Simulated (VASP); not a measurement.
## HfTeSe: single point with HSE06

HfTeSe, a slab with vacuum:

```xyz
3
Lattice="3.7951 0.0000 0.0000 -1.8976 3.2867 0.0000 0.0000 0.0000 31.6221" Properties=species:S:1:pos:R:3 pbc="T T T"
Hf    0.0000    2.1911    9.1219
Se    1.8976    1.0956   10.6793
Te    1.8976    1.0956    7.1988
```

```json
{
 "Program": "VASP 6.6.1",
 "Task": "single point",
 "Functional": "HSE06",
 "Potentials or basis": "VASP PAW PBE potentials, release 64 (Hf_pv, Se, Te)",
 "Cutoff": "400 eV",
 "k mesh": "6 × 6 × 1",
 "Occupations": "gaussian, width 0.01 eV",
 "Spin": "no spin polarisation",
 "Dipole correction": "yes",
 "Grid for exact exchange (PRECFOCK)": "Normal",
 "Further INCAR settings": "ALGO = Normal; EDIFF = 1e-06; NBANDS = 18",
 "Share of exact exchange": "0.25",
 "Screening parameter": "0.2079 1/Å"
}
```

```
Largest force          : 0.209 eV/Å
Band gap on the k mesh : 0.91 eV (least direct gap 1.48 eV)
```

Forces in eV/Å, atoms in the order of the input:
```
Hf   0.000  0.000 -0.103
Se   0.000  0.000 -0.106
Te   0.000  0.000  0.209
```

Levels at points of the mesh, in eV from the valence-band top:
| k point | band 8 | band 9 | band 10 | band 11 | band 12 | band 13 | band 14 | band 15 |
| --- | --- | --- | --- | --- | --- | --- | --- | --- |
| (0.00, 0.00, 0.00) | -2.12 | -1.11 | 0.00 | 0.00 | 2.56 | 4.08 | 4.08 | 4.27 |
| (0.50, 0.00, 0.00) | -3.25 | -2.46 | -0.88 | -0.57 | 0.91 | 4.28 | 4.42 | 4.56 |

It took 46 min on 1 thread of Intel(R) Xeon(R) Platinum 8259CL CPU @ 2.50GHz (Skylake/Cascade Lake) (shared host), peak memory 0.59 GiB.

Caveat: the PAW data sets were made with another functional, which shifts forces and pressure a little; spin-orbit coupling is left out, which moves the levels of the heavy elements.
